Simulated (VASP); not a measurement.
# MoS2 in VASP: single point with r2SCAN+rVV10

Aim: the single point of MoS2 with r2SCAN+rVV10.

Program: VASP 6.6.1. These are calculated values, not measurements. Logs are shortened: lines on timing, memory, paths and dates and some standing lists are left out, and cuts for length are marked.

### 1 The cell of the first run

The cell holds a slab with vacuum, 3 atoms: a = 3.212 Å, b = 3.212 Å, c = 25.900 Å, α = 90.00°, β = 90.00°, γ = 120.00°.

### 2 Single point, r2SCAN+rVV10

File POSCAR:

```
MoS2
1.0
    3.2124732425      0.0000000000      0.0000000000
   -1.6062366212      2.7820834370      0.0000000000
    0.0000000000      0.0000000000     25.9000000000
S Mo
2 1
Direct
    0.6666666667      0.3333333333      0.2983277266
    0.6666666667      0.3333333333      0.4174540861
    0.3333333333      0.6666666667      0.3579198686
```

File INCAR.step1:

```
ALGO = Normal
DIPOL = 0.5 0.5 0.358
EDIFF = 1E-5
ENCUT = 440
GGA = PE
GGA_COMPAT = False
IDIPOL = 3
ISMEAR = 0
LASPH = True
LCHARG = False
LDIPOL = True
LREAL = False
LWAVE = True
NBANDS = 20
NELM = 120
NELMDL = -8
PREC = Accurate
SIGMA = 0.04
```

File INCAR.step2:

```
ALGO = Normal
BPARAM = 11.95
CPARAM = 0.0093
DIPOL = 0.5 0.5 0.358
EDIFF = 1E-6
ENCUT = 440
GGA_COMPAT = False
IDIPOL = 3
ISIF = 2
ISMEAR = 0
ISTART = 1
IVDW_NL = 2
LASPH = True
LCHARG = False
LDIPOL = True
LMIXTAU = True
LREAL = False
LUSE_VDW = True
LWAVE = False
METAGGA = R2SCAN
NBANDS = 20
NELM = 120
PREC = Accurate
SIGMA = 0.04
```

File KPOINTS:

```
k-points
0
Gamma
  12 12 1
```

Potentials or basis: VASP PAW PBE potentials, release 64 (S, Mo_sv).

Launch:

```
$ cat potpaw_PBE.64/S/POTCAR potpaw_PBE.64/Mo_sv/POTCAR > POTCAR
$ cp INCAR.step1 INCAR
$ mpirun -np 1 vasp_std > vasp.out
$ cp INCAR.step2 INCAR
$ mpirun -np 1 vasp_std > vasp.out
```

OUTCAR:

```text
BPARAM = 11.95
   EDIFF = 1E-6
   ENCUT = 440
   ISIF = 2
   ISMEAR = 0
   ISTART = 1
   IVDW_NL = 2
   LASPH = True
   LREAL = False
   METAGGA = R2SCAN
   NELM = 120
   PREC = Accurate

 ion  position               nearest neighbor table
   1  0.667  0.333  0.298-   3 2.41   3 2.41   3 2.41
   2  0.667  0.333  0.417-   3 2.41   3 2.41   3 2.41
   3  0.333  0.667  0.358-   2 2.41   2 2.41   2 2.41   1 2.41   1 2.41   1 2.41

  LATTYP: Found a hexagonal cell.
 ALAT       =     3.2124732425
 C/A-ratio  =     8.0623239619

  Lattice vectors:

 A1 = (   3.2124732425,   0.0000000000,   0.0000000000)
 A2 = (  -1.6062366212,   2.7820834370,   0.0000000000)
 A3 = (   0.0000000000,   0.0000000000,  25.9000000000)

Analysis of symmetry for initial positions (statically):
=====================================================================
 Subroutine PRICEL returns:
 Original cell was already a primitive cell.

 Routine SETGRP: Setting up the symmetry group for a
 hexagonal supercell.

 Subroutine GETGRP returns: Found  6 space group operations
 (whereof  6 operations were pure point group operations)
 out of a pool of 24 trial point group operations.

The static configuration has the point symmetry C_3v.

Analysis of symmetry for dynamics (positions and initial velocities):
=====================================================================
 Subroutine PRICEL returns:
 Original cell was already a primitive cell.

 Routine SETGRP: Setting up the symmetry group for a
 hexagonal supercell.

 Subroutine GETGRP returns: Found  6 space group operations
 (whereof  6 operations were pure point group operations)
 out of a pool of 24 trial point group operations.

The dynamic configuration has the point symmetry C_3v.

 Subroutine INISYM returns: Found  6 space group operations
 (whereof  6 operations are pure point group operations),
 and found     1 'primitive' translations

----------------------------------------------------------------------------------------

                                     Primitive cell

  volume of cell :     231.4778

  direct lattice vectors                    reciprocal lattice vectors
     3.212473243  0.000000000  0.000000000     0.311286639  0.179721425  0.000000000
    -1.606236621  2.782083437  0.000000000     0.000000000  0.359442850  0.000000000
     0.000000000  0.000000000 25.900000000     0.000000000  0.000000000  0.038610039

  length of vectors
     3.212473243  3.212473242 25.900000000     0.359442850  0.359442850  0.038610039

  position of ions in fractional coordinates (direct lattice)
     0.666666667  0.333333333  0.298327727
     0.666666667  0.333333333  0.417454086
     0.333333333  0.666666667  0.357919869

  ion indices of the primitive-cell ions
   primitive index   ion index
                 1           1
                 2           2
                 3           3

----------------------------------------------------------------------------------------

 KPOINTS: k-points

Automatic generation of k-mesh.
 Grid dimensions read from file:
 generate k-points for:   12   12    1

 Generating k-lattice:

  Cartesian coordinates                     Fractional coordinates (reciprocal lattice)
     0.025940553  0.014976785  0.000000000     0.083333333  0.000000000  0.000000000
     0.000000000  0.029953571  0.000000000     0.000000000  0.083333333  0.000000000
     0.000000000  0.000000000  0.038610039     0.000000000  0.000000000  1.000000000

  Length of vectors
     0.029953571  0.029953571  0.038610039

  Shift w.r.t. Gamma in fractional coordinates (k-lattice)
     0.000000000  0.000000000  0.000000000

 Subroutine IBZKPT returns following result:
 ===========================================

 Found     19 irreducible k-points:

 Following reciprocal coordinates:
            Coordinates               Weight
  0.000000  0.000000  0.000000      1.000000
  0.083333 -0.000000  0.000000      6.000000
  0.166667 -0.000000  0.000000      6.000000
  0.250000  0.000000  0.000000      6.000000
  0.333333  0.000000  0.000000      6.000000
  0.416667 -0.000000  0.000000      6.000000
[... 11 lines left out ...]
  0.333333  0.250000  0.000000     12.000000
  0.333333  0.333333  0.000000      2.000000
   k-points           NKPTS =     19   k-points in BZ     NKDIM =     19   number of bands    NBANDS=     20
   number of dos      NEDOS =    301   number of ions     NIONS =      3
   total plane-waves  NPLWV = 103680
   dimension x,y,z NGX =    24 NGY =   24 NGZ =  180
   dimension x,y,z NGXF=    48 NGYF=   48 NGZF=  360
   ions per type =               2   1
   NGX,Y,Z   is equivalent  to a cutoff of  12.42, 12.42, 11.55 a.u.
   NGXF,Y,Z  is equivalent  to a cutoff of  24.84, 24.84, 23.11 a.u.
 SYSTEM =  unknown system
   PREC   = accura    normal or accurate (medium, high low for compatibility)
   ISTART =      1    job   : 0-new  1-cont  2-samecut
   ICHARG =      0    charge: 1-file 2-atom 10-const
   ISPIN  =      1    spin polarized calculation?
   LNONCOLLINEAR =      F non collinear calculations
   LSORBIT =      F    spin-orbit coupling
   LASPH  =      T    aspherical Exc in radial PAW
   ENCUT  =  440.0 eV  32.34 Ry    5.69 a.u.   5.49  5.49 44.30*2*pi/ulx,y,z
   NELM   =    120;   NELMIN=  2; NELMDL=  0     # of ELM steps
   EDIFF  = 0.1E-05   stopping-criterion for ELM
   LREAL  =      F    real-space projection
[... 7 lines left out ...]
   TEBEG  =    0.0;   TEEND  =   0.0 temperature during run
   PSTRESS=    0.0 pullay stress
   NELECT =      26.0000    total number of electrons
   NUPDOWN=      -1.0000    fix difference up-down
   EMIN   =  10.00;   EMAX   =-10.00  energy-range for DOS
   EFERMI =   0.00;   METHOD = LEGACY
   ISMEAR =     0;   SIGMA  =   0.04  broadening in eV -4-tet -1-fermi 0-gaus
   EFERMI_NEDOS =   21; number of points for ismear=-14 and -15
   IALGO  =     38    algorithm
   IMIX   =      4    mixing-type and parameters
     AMIX     =   0.40;   BMIX     =  1.00
     AMIX_MAG =   1.60;   BMIX_MAG =  1.00
  volume/ion in A,a.u.               =      77.16       520.70
  Fermi-wavevector in a.u.,A,eV,Ry     =   0.789883  1.492663  8.488882  0.623915
  Thomas-Fermi vector in A             =   1.895114
   LORBIT       =      0    0 simple, 1 ext, 2 COOP (PROOUT), +10 PAW based schemes
   METAGGA = R2SCAN    functional components
   LHFCALC =     F    Hartree Fock is set to
   AEXX    =    0.0000 exact exchange contribution
   IVDW_NL    =     2    kernel type
   BPARAM     =11.9500
   IVDW    =     0    specifies the selected vdW correction
   LEPSILON=     F    determine dielectric tensor
   LRPA    =     F    only Hartree local field effects (RPA)
 non-spin polarized calculation
 Gauss-broadening in eV      SIGMA  =   0.04
  energy-cutoff  :      440.00
  volume of cell :      231.48
 maximum number of plane-waves:      4941
 NGX is ok and might be reduce to    24
   NGX = 11   NGY = 11   NGZ = 89

 number of electron      26.0000001 magnetization

 dipolmoment           0.000000      0.000000      0.000045 electrons x Angstroem

 Free energy of the ion-electron system (eV)
  ---------------------------------------------------
  ext. energy  EPLUGINS =         0.00000000
  ---------------------------------------------------
  free energy    TOTEN  =       -44.33665700 eV

  energy without entropy =      -44.33665700  energy(sigma->0) =      -44.33665700

 E-fermi :  -2.7067     XC(G=0):  -2.9529

 val. band max:       -3.0582798440   @ k =   0.0000   0.0000   0.0000
 cond. band min:      -1.5862210878   @ k =   0.3333   0.3333   0.0000
 fundamental gap:      1.4720587562
 Fermi energy:        -2.7067222984

 k-point     1 :       0.0000    0.0000    0.0000
  band No.  band energies     occupation
      1     -66.0364      2.00000
      2     -39.4314      2.00000
      3     -39.2566      2.00000
      4     -39.2566      2.00000
      5     -17.9201      2.00000
      6     -16.4989      2.00000
[... 12 lines left out ...]
     19       2.9690      0.00000
     20       3.2220      0.00000

 k-point     2 :       0.0833   -0.0000    0.0000
  band No.  band energies     occupation
      1     -66.0339      2.00000
      2     -39.4264      2.00000
      3     -39.2818      2.00000
      4     -39.2623      2.00000
      5     -17.8171      2.00000
      6     -16.4599      2.00000
[... 12 lines left out ...]
     19       3.1027      0.00000
     20       3.4056      0.00000

 k-point     3 :       0.1667   -0.0000    0.0000
  band No.  band energies     occupation
      1     -66.0272      2.00000
      2     -39.4127      2.00000
      3     -39.3499      2.00000
      4     -39.2779      2.00000
      5     -17.5250      2.00000
      6     -16.3496      2.00000
[... 12 lines left out ...]
     19       3.4964      0.00000
     20       3.8233      0.00000

 k-point     4 :       0.2500    0.0000    0.0000
  band No.  band energies     occupation
      1     -66.0180      2.00000
      2     -39.4418      2.00000
      3     -39.3939      2.00000
      4     -39.2990      2.00000
      5     -17.0953      2.00000
      6     -16.1888      2.00000
[... 12 lines left out ...]
     19       4.1236      0.00000
     20       4.4630      0.00000

 k-point     5 :       0.3333    0.0000    0.0000
  band No.  band energies     occupation
      1     -66.0088      2.00000
      2     -39.5325      2.00000
      3     -39.3750      2.00000
      4     -39.3200      2.00000
      5     -16.6183      2.00000
      6     -16.0138      2.00000
[... 12 lines left out ...]
     19       4.8602      0.00000
     20       5.1880      0.00000
[... 238 lines left out ...]
      6     -15.7536      2.00000
[... 12 lines left out ...]
     19       6.4229      0.00000
     20       6.5253      0.00000

 k-point    17 :       0.2500    0.2500    0.0000
  band No.  band energies     occupation
      1     -65.9995      2.00000
      2     -39.5549      2.00000
      3     -39.4103      2.00000
      4     -39.3561      2.00000
      5     -16.0957      2.00000
      6     -15.7992      2.00000
[... 12 lines left out ...]
     19       5.6432      0.00000
     20       6.0534      0.00000

 k-point    18 :       0.3333    0.2500    0.0000
  band No.  band energies     occupation
      1     -65.9961      2.00000
      2     -39.5596      2.00000
      3     -39.4466      2.00000
      4     -39.3491      2.00000
      5     -15.8867      2.00000
      6     -15.7123      2.00000
[... 12 lines left out ...]
     19       5.4751      0.00000
     20       6.6845      0.00000

 k-point    19 :       0.3333    0.3333    0.0000
  band No.  band energies     occupation
      1     -65.9949      2.00000
      2     -39.5333      2.00000
      3     -39.4882      2.00000
      4     -39.3465      2.00000
      5     -15.8114      2.00000
      6     -15.6758      2.00000
[... 12 lines left out ...]
     19       4.9553      0.00000
     20       6.9977      0.00000

------------------------ aborting loop because EDIFF is reached ----------------------------------------

 vacuum level on the upper side and lower side of the slab       (xc-potential included)         0.065         0.061

  FORCE on cell =-STRESS in cart. coord.  units (eV):
  Direction    XX          YY          ZZ          XY          YZ          ZX
  --------------------------------------------------------------------------------------
  -------------------------------------------------------------------------------------
  Total       -1.1759118     -1.1759118      0.0052333     -0.0000000      0.0000000      0.0000000
  in kB       -8.1390910     -8.1390910      0.0362226     -0.0000000      0.0000000      0.0000000
  external PRESSURE =      -5.4139865 kB  Pullay stress =       0.0000000 kB

 VOLUME and BASIS-vectors are now :
 -----------------------------------------------------------------------------
  energy-cutoff  :      440.00
  volume of cell :      231.48
      direct lattice vectors                 reciprocal lattice vectors
     3.212473243  0.000000000  0.000000000     0.311286639  0.179721425  0.000000000
    -1.606236621  2.782083437  0.000000000     0.000000000  0.359442850  0.000000000
     0.000000000  0.000000000 25.900000000     0.000000000  0.000000000  0.038610039

 POSITION                                       TOTAL-FORCE (eV/Angst)
 -----------------------------------------------------------------------------------
      1.60624      0.92736      7.72669        -0.000000      0.000000     -0.008186
      1.60624      0.92736     10.81206         0.000000      0.000000      0.031316
     -0.00000      1.85472      9.27012        -0.000000      0.000000     -0.023130
 -----------------------------------------------------------------------------------
    total drift:                               -0.000000     -0.000001      0.000059

  FREE ENERGIE OF THE ION-ELECTRON SYSTEM (eV)
  ---------------------------------------------------
  free  energy   TOTEN  =       -44.3366570049 eV

  energy  without entropy=      -44.3366570049  energy(sigma->0) =      -44.33665700

 vacuum level on the upper side and lower side of the slab         3.055         3.051
```

Wall time 18 min (1 thread of Intel Xeon 8259CL, shared host); peak memory 0.74 GiB.

What came out:

```
Free energy            : -44.3367 eV
Largest force          : 0.031 eV/Å
Band gap on the k mesh : 1.47 eV (least direct gap 1.67 eV)
```

Forces in eV/Å, atoms in the order of the input:
```
S    0.000  0.000 -0.008
S    0.000  0.000  0.031
Mo   0.000  0.000 -0.023
```

Levels at points of the mesh, in eV from the valence-band top:
| k point | band 11 | band 12 | band 13 | band 14 | band 15 | band 16 |
| --- | --- | --- | --- | --- | --- | --- |
| (0.00, 0.00, 0.00) | -1.87 | -1.87 | 0.00 | 2.72 | 2.72 | 3.01 |
| (0.50, 0.00, 0.00) | -2.04 | -1.35 | -0.77 | 2.12 | 2.66 | 4.02 |

Caveat: the PAW data sets were made with another functional, which shifts forces and pressure a little.
